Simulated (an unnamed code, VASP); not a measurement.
One calculation of ZrSnTe4, two programs

```xyz
6
Lattice="5.4296 0.0000 0.0000 0.0000 5.4296 0.0000 0.0000 0.0000 6.6551" Properties=species:S:1:pos:R:3 pbc="T T T"
Zr    0.0000    0.0000    3.3275
Sn    0.0000    0.0000    0.0000
Te    0.0000    2.7148    0.0000
Te    2.7148    0.0000    0.0000
Te    0.0000    2.7148    3.3275
Te    2.7148    0.0000    3.3275
```

Alike in both runs: task relaxation of cell and atoms; functional PBE; k mesh 4 × 4 × 4; occupations gaussian, width 0.1 eV; no spin polarisation.

|  | VASP | unnamed code |
| --- | --- | --- |
| version | VASP 6.6.1 | unnamed code |
| potentials or method | VASP PAW PBE potentials, release 64 (Zr_sv, Sn_d, Te) | scalar-relativistic, plane waves, PAW |
| plane-wave cutoff (eV) | 600 | 420 |
| valence electrons in the cell | 50 | 90 |

|  | VASP | unnamed code | unnamed code less VASP |
| --- | --- | --- | --- |
| gap on the k mesh at the Fermi level, each at its own relaxed structure (eV) | none | none | - |
| relaxed volume (Å³/atom) | 35.58 | 35.55 | -0.026 |
| relaxed length of the cell vector where the two differ most in proportion (Å) | 5.883 | 5.881 | -0.0021 |

A gap of «none» marks a metal or a gap that the smearing closes. VASP's potentials hold 50 valence electrons a cell and the unnamed code's 90, so a difference there can come from the potentials and not from the codes.

Neither program's run includes spin-orbit coupling.

Cost of the runs:

- unnamed code: 157 s of wall time on 1 thread of an Intel Xeon at 2.5 GHz (Skylake/Cascade Lake), started by `dft run input.yaml --threads 1 --pin off --max-ram 2560MiB --backend cpu --events-out ev --progress --plain --runs-dir out`.

Each run was timed once on a host shared with other jobs, which can slow it. The unnamed code's time covers its whole relaxation, of 6 steps. The unnamed code was a development build. These times show the scale of the cost.
